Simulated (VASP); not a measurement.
## BN: relaxation of cell and atoms with LDA

Crystal: BN.

```xyz
2
Lattice="0.0000 1.7903 1.7903 1.7903 0.0000 1.7903 1.7903 1.7903 0.0000" Properties=species:S:1:pos:R:3 pbc="T T T"
B     0.0000    0.0000    0.0000
N     2.6854    2.6854    2.6854
```

```
Program                : VASP 6.6.1
Task                   : relaxation of cell and atoms
Functional             : LDA
Potentials or basis    : VASP PAW LDA potentials, release 64 (B, N)
Cutoff                 : 600 eV
k mesh                 : 12 × 12 × 12
Occupations            : gaussian, width 0.01 eV
Spin                   : no spin polarisation
Target pressure        : 16 GPa
Dipole correction      : no
Further INCAR settings : ALGO = Normal; EDIFF = 1e-07; IBRION = 2; EDIFFG = -0.001; NSW = 80; ISIF = 3
```

- Relaxed volume: 5.54 Å³/atom
- Relaxed cell: a = 2.502 Å, b = 2.502 Å, c = 2.502 Å, α = 60.00°, β = 60.00°, γ = 60.00°
- Space group after relaxing (to 0.1 Å): F-43m (No. 216)
- Energy change on relaxing (the run minimises the enthalpy): +10.2 meV/atom
- Ionic steps: 6
- Pressure after relaxing: 16.0 GPa
- Band gap on the k mesh: 4.42 eV (least direct gap 8.99 eV)

Step by step:
```
step  energy change (eV)  largest force (eV/Å)  pressure (GPa)  volume (Å³)
   1              0.0000                0.0000            0.73        11.48
   2              0.1013                0.0000           38.23        10.59
   3              0.0199                0.0000           15.83        11.08
   4              0.0207                0.0000           16.16        11.07
   5              0.0199                0.0000           15.83        11.08
   6              0.0203                0.0000           16.00        11.08
```

Final structure:
```
B N
1.0
     0.00000    1.76926    1.76926
     1.76926    0.00000    1.76926
     1.76926    1.76926    0.00000
B N
1 1
Direct
  0.00000 0.00000 0.00000
  0.75000 0.75000 0.75000
```

Levels at points of the mesh, in eV from the valence-band top:
```
           k point  band 1  band 2  band 3  band 4  band 5  band 6  band 7  band 8
(0.00, 0.00, 0.00)  -20.81    0.00    0.00    0.00    8.99    8.99    8.99   11.50
(0.50, 0.00, 0.00)  -16.22  -11.31   -2.07   -2.07   10.92   10.92   11.07   15.67
(0.50, 0.50, 0.00)  -14.76   -9.31   -5.25   -5.25    4.42    9.51   18.70   18.70
```

Wall time 24 s on 1 thread of Intel Xeon 8481C (shared host), peak memory 0.12 GiB.

Caveat: the cell is relaxed towards a set pressure, so the run minimises the enthalpy, not the energy. A k mesh can miss the band edges.
